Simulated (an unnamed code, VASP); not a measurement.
# SnO2: VASP beside the unnamed code

The input INCAR:

```
SYSTEM = SnO2
PREC     = Accurate       ! precision mode
ENCUT    = 520            ! plane-wave cutoff, eV
EDIFF    = 1E-6           ! SCF threshold, eV
ISMEAR   = 0              ! smearing method
SIGMA    = 0.05           ! smearing width, eV
LREAL    = .FALSE.        ! projectors in reciprocal space
LASPH    = .TRUE.         ! aspherical terms in the spheres
NELM     = 120            ! most SCF steps
ALGO     = Normal         ! electronic algorithm
ISIF     = 2              ! what is computed and relaxed
LWAVE    = .FALSE.        ! write WAVECAR
LCHARG   = .TRUE.         ! write CHGCAR
LDIPOL   = .TRUE.       
IDIPOL   = 3            
DIPOL    = 0.5 0.5 0.377
GGA      = PE             ! functional
IVDW     = 12             ! dispersion correction
LELF     = .TRUE.         ! ELF
LVHAR    = .TRUE.       
LVACPOTAV= .TRUE.       
NBANDS   = 35             ! bands
GGA_COMPAT= .FALSE.      
NELMDL   = -8
```

Contents of KPOINTS:

```
regular mesh
0
G
  9 9 1
  0 0 0
```

File POSCAR:

```
SnO2
1.0
    3.0899079912      0.0000000000      0.0000000000
   -1.5449539956      2.6759388157      0.0000000000
    0.0000000000      0.0000000000     22.4214622720
Sn O
2 4
Direct
    0.0000000000      0.0000000000      0.2555750155
    1.0000000000      1.3333333333      0.4991243019
    0.3333333333      0.6666666667      0.3104494725
    0.3333333333      0.6666666667      0.2007005585
    0.6666666667      0.6666666667      0.5539987589
    0.6666666667      0.6666666667      0.4442498449
```

Input for the unnamed code:

```yaml
crystal:
  lattice:
    - [3.0899079912, 0.0, 0.0]
    - [-1.5449539956, 2.6759388157, 0.0]
    - [0.0, 0.0, 22.421462272]
  atoms:
    - { symbol: Sn, position: [0.0, 0.0, 0.2555750155] }
    - { symbol: O, position: [0.3333333333, 0.6666666667, 0.3104494725] }
    - { symbol: O, position: [0.3333333333, 0.6666666667, 0.2007005585] }
    - { symbol: Sn, position: [1.0, 1.3333333333, 0.4991243019] }
    - { symbol: O, position: [0.6666666667, 0.6666666667, 0.5539987589] }
    - { symbol: O, position: [0.6666666667, 0.6666666667, 0.4442498449] }
basis:
  ecutwfc: 420
kpoints:
  mp_grid: { grid: [9, 9, 1] }
hamiltonian:
  xc: pbe
  pseudopotentials: { kind: paw, paw: { folder: soft_1 } }
  dispersion: d3bj
scf:
  occupations: { method: gaussian, width: 0.05 }
output:
  forces: true
  eigenvalues: true
efield:
  axis: 3
  dipole_correction: true
  ramp_width: 0.04
```

Alike in both runs: task single point; functional PBE; dispersion D3(BJ); k mesh 9 × 9 × 1; occupations gaussian, width 0.05 eV; no spin polarisation.

```csv
,VASP,unnamed code
version,VASP 6.6.1,unnamed code
potentials or method,"VASP PAW PBE potentials, release 64 (Sn_d, O)","scalar-relativistic, plane waves, PAW"
plane-wave cutoff (eV),520,420
valence electrons in the cell,52,52
```

```tsv
	VASP	unnamed code	unnamed code less VASP
gap on the k mesh at the Fermi level (eV)	0.45	0.48	+0.032
least direct gap on the mesh (eV)	1.03	1.06	+0.032
rms of the force components (eV/Å)	0.037	0.016	-0.0204
```

Run times:

|  | VASP | unnamed code |
| --- | --- | --- |
| wall time | not given | 26 s |
| run on | 1 core | 1 thread |
| processor | virtual AMD Turin | Arm Neoverse V2 |
| launch command | `mpirun -np 1 vasp_std > vasp.out` | `dft run input.yaml --threads 1 --pin off --max-ram 3072MiB --backend cpu --events-out ev --progress --plain --runs-dir out` |

Each time is that of a single run on a shared host, so it is rough. A run may also have computed things that aren't shown. The unnamed code was a development build.
